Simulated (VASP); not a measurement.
# Sb (R-3m) in VASP: electric field gradients with HSE06

Aim: the electric field gradients of Sb with HSE06.

Everything below comes from runs of VASP 6.6.1. Logs are shortened: lines on timing, memory, paths and dates and some standing lists are left out, and cuts for length are marked.

**1. The cell of the first run**

Symmetry: R-3m, No. 166, trigonal system. The conventional cell has a = 4.308 Å, b = 4.308 Å, c = 11.274 Å, α = 90.00°, β = 90.00°, γ = 120.00°. Within 3.8 Å of Sb (site symmetry 3m) lie 6 Sb at 2.92 to 3.34 Å.

**2. Electric field gradients, HSE06**

File POSCAR:

```
Sb
1.0
    2.1542000000      1.2437279499      3.7580000000
   -2.1542000000      1.2437279499      3.7580000000
    0.0000000000     -2.4874558998      3.7580000000
Sb
2
Direct
    0.2346676006      0.2346676006      0.2346676006
    0.7653323994      0.7653323994      0.7653323994
```

File INCAR.step1:

```
  PREC = Accurate
  ENCUT = 400
  ISMEAR = -1
  SIGMA = 0.05
  LREAL = False
  LASPH = True
  NELM = 120
  ALGO = Normal
  ISIF = 2
  LWAVE = True
  LCHARG = False
  GGA = PE
  EDIFF = 1E-5
  NBANDS = 12
  GGA_COMPAT = False
```

File INCAR.step2:

```
  PREC = Accurate
  ENCUT = 400
  EDIFF = 1E-8
  ISMEAR = -1
  SIGMA = 0.05
  LREAL = False
  LASPH = True
  NELM = 120
  ALGO = Normal
  ISIF = 2
  LWAVE = False
  LCHARG = False
  GGA = PE
  LHFCALC = True
  HFSCREEN = 0.2079
  PRECFOCK = Normal
  LEFG = True
  ISTART = 1
  NBANDS = 12
  GGA_COMPAT = False
```

File KPOINTS:

```
Automatic mesh
0
Gamma
  4 4 4
```

Potentials or basis: VASP PAW PBE potentials, release 64 (Sb).

Run with:

```console
$ cat potpaw_PBE.64/Sb/POTCAR > POTCAR
$ cp INCAR.step1 INCAR
$ mpirun -np 1 vasp_std > vasp.out
$ cp INCAR.step2 INCAR
$ mpirun -np 1 vasp_std > vasp.out
```

OUTCAR:

```text
PREC = Accurate
   ENCUT = 400
   EDIFF = 1E-8
   ISMEAR = -1
   LREAL = False
   LASPH = True
   NELM = 120
   ISIF = 2
   GGA = PE
   LHFCALC = True
   HFSCREEN = 0.2079
   PRECFOCK = Normal
   ISTART = 1

 ion  position               nearest neighbor table
   1  0.235  0.235  0.235-   2 2.92   2 2.92   2 2.92   2 3.34   2 3.34   2 3.34
   2  0.765  0.765  0.765-   1 2.92   1 2.92   1 2.92   1 3.34   1 3.34   1 3.34

  LATTYP: Found a trigonal (rhomboedric) cell.
 ALAT       =     4.5066618304
 COS(alpha) =     0.5430253624

  Lattice vectors:

 A1 = (   2.1542000000,   1.2437279499,   3.7580000000)
 A2 = (  -2.1542000000,   1.2437279499,   3.7580000000)
 A3 = (   0.0000000000,  -2.4874558998,   3.7580000000)

Analysis of symmetry for initial positions (statically):
=====================================================================
 Subroutine PRICEL returns:
 Original cell was already a primitive cell.

 Routine SETGRP: Setting up the symmetry group for a
 trigonal (rhombohedral) supercell.

 Subroutine GETGRP returns: Found 12 space group operations
 (whereof 12 operations were pure point group operations)
 out of a pool of 12 trial point group operations.

The static configuration has the point symmetry D_3d.

Analysis of symmetry for dynamics (positions and initial velocities):
=====================================================================
 Subroutine PRICEL returns:
 Original cell was already a primitive cell.

 Routine SETGRP: Setting up the symmetry group for a
 trigonal (rhombohedral) supercell.

 Subroutine GETGRP returns: Found 12 space group operations
 (whereof 12 operations were pure point group operations)
 out of a pool of 12 trial point group operations.

The dynamic configuration has the point symmetry D_3d.

 Subroutine INISYM returns: Found 12 space group operations
 (whereof 12 operations are pure point group operations),
 and found     1 'primitive' translations

----------------------------------------------------------------------------------------

                                     Primitive cell

  volume of cell :      60.4115

  direct lattice vectors                    reciprocal lattice vectors
     2.154200000  1.243727950  3.758000000     0.232104726  0.134005726  0.088699663
    -2.154200000  1.243727950  3.758000000    -0.232104726  0.134005726  0.088699663
     0.000000000 -2.487455900  3.758000000     0.000000000 -0.268011452  0.088699663

  length of vectors
     4.506661830  4.506661830  4.506661830     0.282307932  0.282307932  0.282307932

  position of ions in fractional coordinates (direct lattice)
     0.234667601  0.234667601  0.234667601
     0.765332399  0.765332399  0.765332399

  ion indices of the primitive-cell ions
   primitive index   ion index
                 1           1
                 2           2

----------------------------------------------------------------------------------------

 KPOINTS: Automatic mesh

Automatic generation of k-mesh.
 Grid dimensions read from file:
 generate k-points for:    4    4    4

 Generating k-lattice:

  Cartesian coordinates                     Fractional coordinates (reciprocal lattice)
     0.058026181  0.033501431  0.022174916     0.250000000  0.000000000  0.000000000
    -0.058026181  0.033501431  0.022174916     0.000000000  0.250000000  0.000000000
     0.000000000 -0.067002863  0.022174916     0.000000000  0.000000000  0.250000000

  Length of vectors
     0.070576983  0.070576983  0.070576983

  Shift w.r.t. Gamma in fractional coordinates (k-lattice)
     0.000000000  0.000000000  0.000000000

 Subroutine IBZKPT returns following result:
 ===========================================

 Found     13 irreducible k-points:

 Following reciprocal coordinates:
            Coordinates               Weight
  0.000000  0.000000  0.000000      1.000000
  0.250000 -0.000000  0.000000      6.000000
  0.500000 -0.000000  0.000000      3.000000
  0.250000  0.250000  0.000000      6.000000
  0.500000  0.250000 -0.000000     12.000000
 -0.250000  0.250000  0.000000      6.000000
  0.500000  0.500000  0.000000      3.000000
  0.250000  0.250000  0.250000      2.000000
  0.500000  0.250000  0.250000      6.000000
 -0.250000  0.250000  0.250000      6.000000
  0.500000  0.500000  0.250000      6.000000
 -0.250000  0.500000  0.250000      6.000000
  0.500000  0.500000  0.500000      1.000000
   k-points           NKPTS =     13   k-points in BZ     NKDIM =     64   number of bands    NBANDS=     12
   number of dos      NEDOS =    301   number of ions     NIONS =      2
   total plane-waves  NPLWV =  27000
   dimension x,y,z NGX =    30 NGY =   30 NGZ =   30
   dimension x,y,z NGXF=    60 NGYF=   60 NGZF=   60
   ions per type =               2
   NGX,Y,Z   is equivalent  to a cutoff of  11.07, 11.07, 11.07 a.u.
   NGXF,Y,Z  is equivalent  to a cutoff of  22.13, 22.13, 22.13 a.u.
 SYSTEM =  unknown system
   PREC   = accura    normal or accurate (medium, high low for compatibility)
   ISTART =      1    job   : 0-new  1-cont  2-samecut
   ICHARG =      0    charge: 1-file 2-atom 10-const
   ISPIN  =      1    spin polarized calculation?
   LNONCOLLINEAR =      F non collinear calculations
   LSORBIT =      F    spin-orbit coupling
   LASPH  =      T    aspherical Exc in radial PAW
   ENCUT  =  400.0 eV  29.40 Ry    5.42 a.u.   7.35  7.35  7.35*2*pi/ulx,y,z
   NELM   =    120;   NELMIN=  2; NELMDL=  0     # of ELM steps
   EDIFF  = 0.1E-07   stopping-criterion for ELM
   LREAL  =      F    real-space projection
   EDIFFG = 0.1E-06   stopping-criterion for IOM
   NSW    =      0    number of steps for IOM
   IBRION =     -1    ionic relax: 0-MD 1-quasi-New 2-CG
   NFREE  =      0    steps in history (QN), initial steepest desc. (CG)
   ISIF   =      2    stress and relaxation
   ISYM   =      3    0-nonsym 1-usesym 2-fastsym
   POTIM  = 0.5000    time-step for ionic-motion
   TEBEG  =    0.0;   TEEND  =   0.0 temperature during run
   PSTRESS=    0.0 pullay stress
   NELECT =      10.0000    total number of electrons
   NUPDOWN=      -1.0000    fix difference up-down
   EMIN   =  10.00;   EMAX   =-10.00  energy-range for DOS
   EFERMI =   0.00;   METHOD = LEGACY
   ISMEAR =    -1;   SIGMA  =   0.05  broadening in eV -4-tet -1-fermi 0-gaus
   EFERMI_NEDOS =   21; number of points for ismear=-14 and -15
   IALGO  =     38    algorithm
   IMIX   =      1    mixing-type and parameters
     AMIX     =   0.40;   BMIX     =  1.00
     AMIX_MAG =   1.60;   BMIX_MAG =  1.00
  volume/ion in A,a.u.               =      30.21       203.84
  Fermi-wavevector in a.u.,A,eV,Ry     =   0.898880  1.698637 10.993305  0.807985
  Thomas-Fermi vector in A             =   2.021644
   LORBIT       =      0    0 simple, 1 ext, 2 COOP (PROOUT), +10 PAW based schemes
   GGA     = PE    functional components
   LHFCALC =     T    Hartree Fock is set to
   PRECFOCK=normal    Normal, Fast or Accurate (Low or Medium for compatibility)
   ENCUT4O =  -1.0   cutoff for four orbital integrals eV
   NKREDX  =     1    reduce k-point grid by
   NKREDY  =     1    reduce k-point grid by
   NKREDZ  =     1    reduce k-point grid by
   AEXX    =    0.2500 exact exchange contribution
   HFSCREEN=    0.2079 screening length (either q_TF or 0.3 A-1)
   HFSCREENC=   0.2079 screening length for correlation (either q_TF or 0.3 A-1)
   ENCUTFOCK=  -1.0 apply spherical cutoff to Coloumb kernel
   IVDW    =     0    specifies the selected vdW correction
   LEPSILON=     F    determine dielectric tensor
   LRPA    =     F    only Hartree local field effects (RPA)
 non-spin polarized calculation
  energy-cutoff  :      400.00
  volume of cell :       60.41
 maximum number of plane-waves:      1113
 NGX is ok and might be reduce to    30

 number of electron      10.0000001 magnetization

 Free energy of the ion-electron system (eV)
  ---------------------------------------------------
  ext. energy  EPLUGINS =         0.00000000
  ---------------------------------------------------
  free energy    TOTEN  =       -10.18864427 eV

  energy without entropy =      -10.18708303  energy(sigma->0) =      -10.18786365

 E-fermi :   6.9715     XC(G=0):  -7.9623

 val. band max:        6.8750830258   @ k =   0.5000   0.5000   0.5000
 cond. band min:       7.1245517502   @ k =   0.5000  -0.0000   0.0000
 fundamental gap:      0.2494687244
 Fermi energy:         6.9715014030

 k-point     1 :       0.0000    0.0000    0.0000
  band No.  band energies     occupation
      1      -7.0119      2.00000
      2       1.9405      2.00000
      3       4.6468      2.00000
      4       5.0248      2.00000
      5       5.0248      2.00000
      6       9.6759      0.00000
      7      10.3046      0.00000
      8      10.3046      0.00000
      9      12.6629      0.00000
     10      12.6629      0.00000
     11      12.7684      0.00000
     12      14.3434      0.00000

 k-point     2 :       0.2500   -0.0000    0.0000
  band No.  band energies     occupation
      1      -6.2553      2.00000
      2      -0.6218      2.00000
      3       4.7761      2.00000
      4       4.9316      2.00000
      5       5.9393      2.00000
      6       8.6620      0.00000
      7       8.7598      0.00000
      8       8.8162      0.00000
      9      12.5526      0.00000
     10      13.1270      0.00000
     11      13.6960      0.00000
     12      17.5962      0.00000

 k-point     3 :       0.5000   -0.0000    0.0000
  band No.  band energies     occupation
      1      -4.3697      2.00000
      2      -3.6265      2.00000
      3       4.9230      2.00000
      4       5.0223      2.00000
      5       6.6788      1.99427
      6       7.1246      0.08949
      7       7.4571      0.00012
      8       7.7039      0.00000
      9      15.3965      0.00000
     10      15.9432      0.00000
     11      16.9855      0.00000
     12      16.9999      0.00000
[... 121 lines left out ...]
 k-point    12 :      -0.2500    0.5000    0.2500
  band No.  band energies     occupation
      1      -3.8149      2.00000
      2      -2.8561      2.00000
      3       1.5119      2.00000
      4       1.5125      2.00000
      5       6.3013      2.00000
      6       7.9971      0.00000
      7      12.2392      0.00000
      8      12.2499      0.00000
      9      13.8678      0.00000
     10      14.0459      0.00000
     11      18.0561      0.00000
     12      18.1136      0.00000

 k-point    13 :       0.5000    0.5000    0.5000
  band No.  band energies     occupation
      1      -5.2401      2.00000
      2      -3.0004      2.00000
      3       5.5917      2.00000
      4       5.5917      2.00000
      5       6.8751      1.74614
      6       7.3461      0.00111
      7       7.3461      0.00111
      8       8.3187      0.00000
      9      14.8720      0.00000
     10      16.4487      0.00000
     11      16.4487      0.00000
     12      16.9718      0.00000

------------------------ aborting loop because EDIFF is reached ----------------------------------------

  FORCE on cell =-STRESS in cart. coord.  units (eV):
  Direction    XX          YY          ZZ          XY          YZ          ZX
  --------------------------------------------------------------------------------------
  -------------------------------------------------------------------------------------
  Total       -0.1243962     -0.1243962     -0.3958075      0.0000000      0.0000000      0.0000000
  in kB       -3.2991221     -3.2991221    -10.4972420      0.0000000      0.0000000      0.0000000
  external PRESSURE =      -5.6984954 kB  Pullay stress =       0.0000000 kB

 VOLUME and BASIS-vectors are now :
 -----------------------------------------------------------------------------
  energy-cutoff  :      400.00
  volume of cell :       60.41
      direct lattice vectors                 reciprocal lattice vectors
     2.154200000  1.243727950  3.758000000     0.232104726  0.134005726  0.088699663
    -2.154200000  1.243727950  3.758000000    -0.232104726  0.134005726  0.088699663
     0.000000000 -2.487455900  3.758000000     0.000000000 -0.268011452  0.088699663

 POSITION                                       TOTAL-FORCE (eV/Angst)
 -----------------------------------------------------------------------------------
      0.00000      0.00000      2.64564         0.000000     -0.000000     -0.538709
      0.00000      0.00000      8.62836         0.000000      0.000000      0.538709
 -----------------------------------------------------------------------------------
    total drift:                               -0.000000      0.000000      0.000000

  FREE ENERGIE OF THE ION-ELECTRON SYSTEM (eV)
  ---------------------------------------------------
  free  energy   TOTEN  =       -10.1886442708 eV

  energy  without entropy=      -10.1870830252  energy(sigma->0) =      -10.18786365

 Electric field gradients (V/A^2)
---------------------------------------------------------------------
 ion       V_xx      V_yy      V_zz      V_xy      V_xz      V_yz
---------------------------------------------------------------------
   1      36.225    36.225   -72.450     0.000    -0.000     0.000
   2      36.225    36.225   -72.450    -0.000     0.000    -0.000
---------------------------------------------------------------------

 Electric field gradients after diagonalization (V/A^2)
 (convention: |V_zz| > |V_xx| > |V_yy|)
----------------------------------------------------------------------
 ion       V_xx      V_yy      V_zz     asymmetry (V_yy - V_xx)/ V_zz
----------------------------------------------------------------------
   1      36.225    36.225   -72.450       0.000
   2      36.225    36.225   -72.450       0.000
----------------------------------------------------------------------

           NMR quadrupolar parameters

 Cq : quadrupolar parameter    Cq=e*Q*V_zz/h
 eta: asymmetry parameters     (V_yy - V_xx)/ V_zz
 Q  : nuclear electric quadrupole moment in mb (millibarn)
----------------------------------------------------------------------
 ion       Cq(MHz)       eta       Q (mb)
----------------------------------------------------------------------
   1      -0.175       0.000       1.000
   2      -0.175       0.000       1.000
----------------------------------------------------------------------
```

It took 12 min on 1 thread of Intel Xeon 8481C, shared host; peak memory 0.27 GiB.

What came out:

```
Free energy                             : -10.1886 eV
Pressure                                : -0.6 GPa
Largest force                           : 0.539 eV/Å
Largest electric field gradient by atom : Sb -72.5 V/Å²
```

Forces in eV/Å, atoms in the order of the input:
```
Sb   0.000  0.000 -0.539
Sb   0.000  0.000  0.539
```

Levels at points of the mesh, in eV from the Fermi level:
| k point | band 1 | band 2 | band 3 | band 4 | band 5 | band 6 | band 7 | band 8 | band 9 | band 10 |
| --- | --- | --- | --- | --- | --- | --- | --- | --- | --- | --- |
| (0.00, 0.00, 0.00) | -13.98 | -5.03 | -2.32 | -1.95 | -1.95 | 2.70 | 3.33 | 3.33 | 5.69 | 5.69 |
| (0.50, 0.00, 0.00) | -11.34 | -10.60 | -2.05 | -1.95 | -0.29 | 0.15 | 0.49 | 0.73 | 8.42 | 8.97 |
| (0.50, 0.50, 0.00) | -11.33 | -8.66 | -6.04 | -4.19 | -4.01 | 2.02 | 5.75 | 6.30 | 7.93 | 9.42 |
| (0.50, 0.50, 0.50) | -12.21 | -9.97 | -1.38 | -1.38 | -0.10 | 0.37 | 0.37 | 1.35 | 7.90 | 9.48 |

Electric field gradients, principal values (V/Å²):
| atom | least | middle | greatest (by size) |
| --- | --- | --- | --- |
| 1 Sb | 36.225 | 36.225 | -72.450 |
| 2 Sb | 36.225 | 36.225 | -72.450 |

Caveat: the k points lie up to 0.44 Å⁻¹ apart; without QUAD_EFG the Cq values of the log hold for a quadrupole moment of 1 mb, not for the nuclei; the PAW data sets were made with another functional, which shifts forces and pressure a little; spin-orbit coupling is left out, which moves the levels of the heavy elements.
